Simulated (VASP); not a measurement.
# W (Pm-3n) in VASP: relaxation of cell and atoms with PBEsol+D4

Aim: the relaxation of cell and atoms of W with PBEsol+D4.

Everything below comes from runs of VASP 6.6.1. Logs are shortened: lines on timing, memory, paths and dates and some standing lists are left out, and cuts for length are marked.

**1. The cell of the first run**

The structure is cubic, space group Pm-3n (No. 223). The conventional cell has a = 5.083 Å, b = 5.083 Å, c = 5.083 Å, α = 90.00°, β = 90.00°, γ = 90.00°. Within 3.4 Å of W (site symmetry -4m2) lie 14 W at 2.54 to 3.11 Å. W (site symmetry m-3) has 12 W at 2.84 Å within 3.7 Å.

**2. Relaxation of cell and atoms, PBEsol+D4**

Input file INCAR:

```
ALGO = Fast
EDIFF = 1E-7
EDIFFG = -0.01
ENCUT = 600
GGA = PS
IBRION = 2
ISIF = 3
ISMEAR = -1
IVDW = 13
LASPH = True
LCHARG = False
LREAL = False
LWAVE = False
NELM = 100
NSW = 60
PREC = Accurate
SIGMA = 0.05
```

Input file KPOINTS:

```
k-points
0
Gamma
  5 5 5
```

Input file POSCAR:

```
W
1.0
    5.0830000000      0.0000000000      0.0000000000
    0.0000000000      5.0830000000      0.0000000000
    0.0000000000      0.0000000000      5.0830000000
W
8
Direct
    0.5000000000      0.2500000000      0.0000000000
    0.5000000000      0.7500000000      0.0000000000
    0.7500000000      0.0000000000      0.5000000000
    0.2500000000      0.0000000000      0.5000000000
    0.0000000000      0.5000000000      0.7500000000
    0.0000000000      0.5000000000      0.2500000000
    0.5000000000      0.5000000000      0.5000000000
    0.0000000000      0.0000000000      0.0000000000
```

Potentials or basis: VASP PAW PBE potentials, release 64 (W_sv).

The run is started by

```
$ cat potpaw_PBE.64/W_sv/POTCAR > POTCAR
$ mpirun -np 1 vasp_std > vasp.out
```

OUTCAR:

```text
EDIFF = 1E-7
   EDIFFG = -0.01
   ENCUT = 600
   GGA = PS
   IBRION = 2
   ISIF = 3
   ISMEAR = -1
   IVDW = 13
   LASPH = True
   LREAL = False
   NELM = 100
   NSW = 60
   PREC = Accurate

 ion  position               nearest neighbor table
   1  0.500  0.250  0.000-   2 2.54   2 2.54   8 2.84   7 2.84   7 2.84   8 2.84   4 3.11   3 3.11
                             4 3.11   5 3.11   6 3.11   5 3.11   6 3.11   3 3.11
   2  0.500  0.750  0.000-   1 2.54   1 2.54   8 2.84   7 2.84   7 2.84   8 2.84   4 3.11   3 3.11
                             4 3.11   5 3.11   6 3.11   5 3.11   6 3.11   3 3.11
   3  0.750  0.000  0.500-   4 2.54   4 2.54   8 2.84   8 2.84   7 2.84   7 2.84   1 3.11   1 3.11
                             2 3.11   5 3.11   5 3.11   6 3.11   6 3.11   2 3.11
   4  0.250  0.000  0.500-   3 2.54   3 2.54   8 2.84   8 2.84   7 2.84   7 2.84   1 3.11   1 3.11
                             2 3.11   5 3.11   5 3.11   6 3.11   6 3.11   2 3.11
   5  0.000  0.500  0.750-   6 2.54   6 2.54   8 2.84   7 2.84   8 2.84   7 2.84   3 3.11   4 3.11
                             3 3.11   4 3.11   1 3.11   1 3.11   2 3.11   2 3.11
   6  0.000  0.500  0.250-   5 2.54   5 2.54   8 2.84   7 2.84   8 2.84   7 2.84   3 3.11   4 3.11
                             3 3.11   4 3.11   1 3.11   1 3.11   2 3.11   2 3.11
   7  0.500  0.500  0.500-   1 2.84   2 2.84   3 2.84   4 2.84   5 2.84   6 2.84   1 2.84   2 2.84
                             3 2.84   4 2.84   5 2.84   6 2.84
   8  0.000  0.000  0.000-   1 2.84   2 2.84   3 2.84   4 2.84   5 2.84   6 2.84   3 2.84   4 2.84
                             5 2.84   6 2.84   1 2.84   2 2.84

  LATTYP: Found a simple cubic cell.
 ALAT       =     5.0830000000

  Lattice vectors:

 A1 = (   5.0830000000,   0.0000000000,   0.0000000000)
 A2 = (   0.0000000000,   5.0830000000,   0.0000000000)
 A3 = (   0.0000000000,   0.0000000000,   5.0830000000)

Analysis of symmetry for initial positions (statically):
=====================================================================
 Subroutine PRICEL returns:
 Original cell was already a primitive cell.

 Routine SETGRP: Setting up the symmetry group for a
 simple cubic supercell.

 Subroutine GETGRP returns: Found 48 space group operations
 (whereof 24 operations were pure point group operations)
 out of a pool of 48 trial point group operations.

The static configuration has the point symmetry T_h .
 The point group associated with its full space group is O_h .

Analysis of symmetry for dynamics (positions and initial velocities):
=====================================================================
 Subroutine PRICEL returns:
 Original cell was already a primitive cell.

 Routine SETGRP: Setting up the symmetry group for a
 simple cubic supercell.

 Subroutine GETGRP returns: Found 48 space group operations
 (whereof 24 operations were pure point group operations)
 out of a pool of 48 trial point group operations.

The dynamic configuration has the point symmetry T_h .
 The point group associated with its full space group is O_h .

 Subroutine INISYM returns: Found 48 space group operations
 (whereof 24 operations are pure point group operations),
 and found     1 'primitive' translations

----------------------------------------------------------------------------------------

                                     Primitive cell

  volume of cell :     131.3289

  direct lattice vectors                    reciprocal lattice vectors
     5.083000000  0.000000000  0.000000000     0.196734212  0.000000000  0.000000000
     0.000000000  5.083000000  0.000000000     0.000000000  0.196734212  0.000000000
     0.000000000  0.000000000  5.083000000     0.000000000  0.000000000  0.196734212

  length of vectors
     5.083000000  5.083000000  5.083000000     0.196734212  0.196734212  0.196734212

  position of ions in fractional coordinates (direct lattice)
     0.500000000  0.250000000  0.000000000
     0.500000000  0.750000000  0.000000000
     0.750000000  0.000000000  0.500000000
     0.250000000  0.000000000  0.500000000
     0.000000000  0.500000000  0.750000000
     0.000000000  0.500000000  0.250000000
     0.500000000  0.500000000  0.500000000
     0.000000000  0.000000000  0.000000000

  ion indices of the primitive-cell ions
   primitive index   ion index
                 1           1
                 2           2
                 3           3
                 4           4
                 5           5
                 6           6
                 7           7
                 8           8

----------------------------------------------------------------------------------------

 KPOINTS: k-points

Automatic generation of k-mesh.
 Grid dimensions read from file:
 generate k-points for:    5    5    5

 Generating k-lattice:

  Cartesian coordinates                     Fractional coordinates (reciprocal lattice)
     0.039346842  0.000000000  0.000000000     0.200000000  0.000000000  0.000000000
     0.000000000  0.039346842  0.000000000     0.000000000  0.200000000  0.000000000
     0.000000000  0.000000000  0.039346842     0.000000000  0.000000000  0.200000000

  Length of vectors
     0.039346842  0.039346842  0.039346842

  Shift w.r.t. Gamma in fractional coordinates (k-lattice)
     0.000000000  0.000000000  0.000000000

 Subroutine IBZKPT returns following result:
 ===========================================

 Found     10 irreducible k-points:

 Following reciprocal coordinates:
            Coordinates               Weight
  0.000000  0.000000  0.000000      1.000000
  0.200000  0.000000  0.000000      6.000000
  0.400000  0.000000  0.000000      6.000000
  0.200000  0.200000  0.000000     12.000000
  0.400000  0.200000  0.000000     24.000000
  0.400000  0.400000  0.000000     12.000000
  0.200000  0.200000  0.200000      8.000000
  0.400000  0.200000  0.200000     24.000000
  0.400000  0.400000  0.200000     24.000000
  0.400000  0.400000  0.400000      8.000000
   k-points           NKPTS =     10   k-points in BZ     NKDIM =     10   number of bands    NBANDS=     67
   number of dos      NEDOS =    301   number of ions     NIONS =      8
   total plane-waves  NPLWV =  74088
   dimension x,y,z NGX =    42 NGY =   42 NGZ =   42
   dimension x,y,z NGXF=    84 NGYF=   84 NGZF=   84
   ions per type =               8
   NGX,Y,Z   is equivalent  to a cutoff of  13.74, 13.74, 13.74 a.u.
   NGXF,Y,Z  is equivalent  to a cutoff of  27.47, 27.47, 27.47 a.u.
 SYSTEM =  unknown system
   PREC   = accura    normal or accurate (medium, high low for compatibility)
   ISTART =      0    job   : 0-new  1-cont  2-samecut
   ICHARG =      2    charge: 1-file 2-atom 10-const
   ISPIN  =      1    spin polarized calculation?
   LNONCOLLINEAR =      F non collinear calculations
   LSORBIT =      F    spin-orbit coupling
   LASPH  =      T    aspherical Exc in radial PAW
   ENCUT  =  600.0 eV  44.10 Ry    6.64 a.u.  10.15 10.15 10.15*2*pi/ulx,y,z
   NELM   =    100;   NELMIN=  2; NELMDL= -5     # of ELM steps
   EDIFF  = 0.1E-06   stopping-criterion for ELM
   LREAL  =      F    real-space projection
   EDIFFG = -.1E-01   stopping-criterion for IOM
   NSW    =     60    number of steps for IOM
   IBRION =      2    ionic relax: 0-MD 1-quasi-New 2-CG
   NFREE  =      1    steps in history (QN), initial steepest desc. (CG)
   ISIF   =      3    stress and relaxation
   ISYM   =      2    0-nonsym 1-usesym 2-fastsym
   POTIM  = 0.5000    time-step for ionic-motion
   TEBEG  =    0.0;   TEEND  =   0.0 temperature during run
   PSTRESS=    0.0 pullay stress
   NELECT =     112.0000    total number of electrons
   NUPDOWN=      -1.0000    fix difference up-down
   EMIN   =  10.00;   EMAX   =-10.00  energy-range for DOS
   EFERMI =   0.00;   METHOD = LEGACY
   ISMEAR =    -1;   SIGMA  =   0.05  broadening in eV -4-tet -1-fermi 0-gaus
   EFERMI_NEDOS =   21; number of points for ismear=-14 and -15
   IALGO  =     68    algorithm
   IMIX   =      4    mixing-type and parameters
     AMIX     =   0.40;   BMIX     =  1.00
     AMIX_MAG =   1.60;   BMIX_MAG =  1.00
  volume/ion in A,a.u.               =      16.42       110.78
  Fermi-wavevector in a.u.,A,eV,Ry     =   1.552485  2.933771 32.792891  2.410209
  Thomas-Fermi vector in A             =   2.656853
   LORBIT       =      0    0 simple, 1 ext, 2 COOP (PROOUT), +10 PAW based schemes
   GGA     = PS    functional components
   LHFCALC =     F    Hartree Fock is set to
   AEXX    =    0.0000 exact exchange contribution
   IVDW    =    13    specifies the selected vdW correction
   LEPSILON=     F    determine dielectric tensor
   LRPA    =     F    only Hartree local field effects (RPA)
 conjugate gradient relaxation of ions
 non-spin polarized calculation
 RMM-DIIS sequential band-by-band and
  energy-cutoff  :      600.00
  volume of cell :      131.33
 maximum number of plane-waves:      4400
 NGX is ok and might be reduce to    42

--------------------------------------- Ionic step        1  -------------------------------------------

 number of electron     111.9999982 magnetization

 Free energy of the ion-electron system (eV)
  ---------------------------------------------------
  ext. energy  EPLUGINS =         0.00000000
  ---------------------------------------------------
  free energy    TOTEN  =      -109.58628022 eV

  energy without entropy =     -109.56430013  energy(sigma->0) =     -109.57529018

------------------------ aborting loop because EDIFF is reached ----------------------------------------

  DFT-D4 for vdW energy calculation

  Edisp (eV):   -3.25973

  FORCE on cell =-STRESS in cart. coord.  units (eV):
  Direction    XX          YY          ZZ          XY          YZ          ZX
  --------------------------------------------------------------------------------------
  -------------------------------------------------------------------------------------
  Total      -9.96593    -9.96593    -9.96593     0.00000    -0.00000    -0.00000
  in kB    -121.58167  -121.58167  -121.58167     0.00000    -0.00000    -0.00000
  external pressure =     -121.58 kB  Pullay stress =        0.00 kB
[... 257 lines left out ...]
  energy  without entropy=     -113.0290994281  energy(sigma->0) =     -113.03907222

--------------------------------------- Ionic step        7  -------------------------------------------

 number of electron     111.9999978 magnetization

 Free energy of the ion-electron system (eV)
  ---------------------------------------------------
  ext. energy  EPLUGINS =         0.00000000
  ---------------------------------------------------
  free energy    TOTEN  =      -109.66755404 eV

  energy without entropy =     -109.64765519  energy(sigma->0) =     -109.65760461

 E-fermi :  11.0807     XC(G=0): -13.7741

 val. band max:       10.9880754282   @ k =   0.2000   0.0000   0.0000
 cond. band min:      11.1152302072   @ k =   0.4000   0.0000   0.0000
 fundamental gap:      0.1271547790
 Fermi energy:        11.0806980594

 k-point     1 :       0.0000    0.0000    0.0000
  band No.  band energies     occupation
      1     -62.8324      2.00000
      2     -62.7784      2.00000
      3     -62.7784      2.00000
      4     -62.6222      2.00000
      5     -62.6222      2.00000
      6     -62.6222      2.00000
[... 728 lines left out ...]
  FREE ENERGIE OF THE ION-ELECTRON SYSTEM (eV)
  ---------------------------------------------------
  free  energy   TOTEN  =      -113.0491975070 eV

  energy  without entropy=     -113.0292986528  energy(sigma->0) =     -113.03924808

 reached required accuracy - stopping structural energy minimisation
```

Wall time 9.2 min (1 thread of Oxide Virtual Turin-like, shared host); peak memory 0.28 GiB.

Results:

```
Free energy                           : -113.0492 eV
Relaxed volume                        : 15.77 Å³/atom
Relaxed cell                          : a = 5.015 Å, b = 5.015 Å, c = 5.015 Å, α = 90.00°, β = 90.00°, γ = 90.00°
Space group after relaxing (to 0.1 Å) : Pm-3n (No. 223)
Energy gained by relaxing             : 25.4 meV/atom
Ionic steps                           : 7
Pressure after relaxing               : 0.0 GPa
Band gap on the k mesh                : zero (bands 56 and 57 overlap by 0.58 eV)
Dispersion energy per atom            : -0.423 eV
```

Step by step:
```csv
step,energy change (eV),largest force (eV/Å),pressure (GPa),volume (Å³)
1,0.0000,0.0000,-12.16,131.33
2,2.8759,0.0000,65.28,109.05
3,-0.2022,0.0000,-0.89,126.50
4,-0.2032,0.0000,-0.12,126.22
5,-0.2030,0.0000,0.12,126.12
6,-0.2030,0.0000,-0.38,126.30
7,-0.2032,0.0000,0.02,126.16
```

Final structure:
```
W
1.0
     5.01543    0.00000    0.00000
     0.00000    5.01543    0.00000
     0.00000    0.00000    5.01543
W
8
Direct
  0.50000 0.25000 0.00000
  0.50000 0.75000 0.00000
  0.75000 0.00000 0.50000
  0.25000 0.00000 0.50000
  0.00000 0.50000 0.75000
  0.00000 0.50000 0.25000
  0.50000 0.50000 0.50000
  0.00000 0.00000 0.00000
```

Levels at points of the mesh, in eV from the Fermi level:
```csv
k point,band 53,band 54,band 55,band 56,band 57,band 58,band 59,band 60
"(0.00, 0.00, 0.00)",-1.49,-1.49,-0.48,-0.48,-0.48,1.71,1.71,1.71
```

Caveat: the PAW data sets were made with another functional, which shifts forces and pressure a little; spin-orbit coupling is left out, which moves the levels of the heavy elements.

The gap in the log of VASP goes by the Fermi energy; the results here count the filled bands.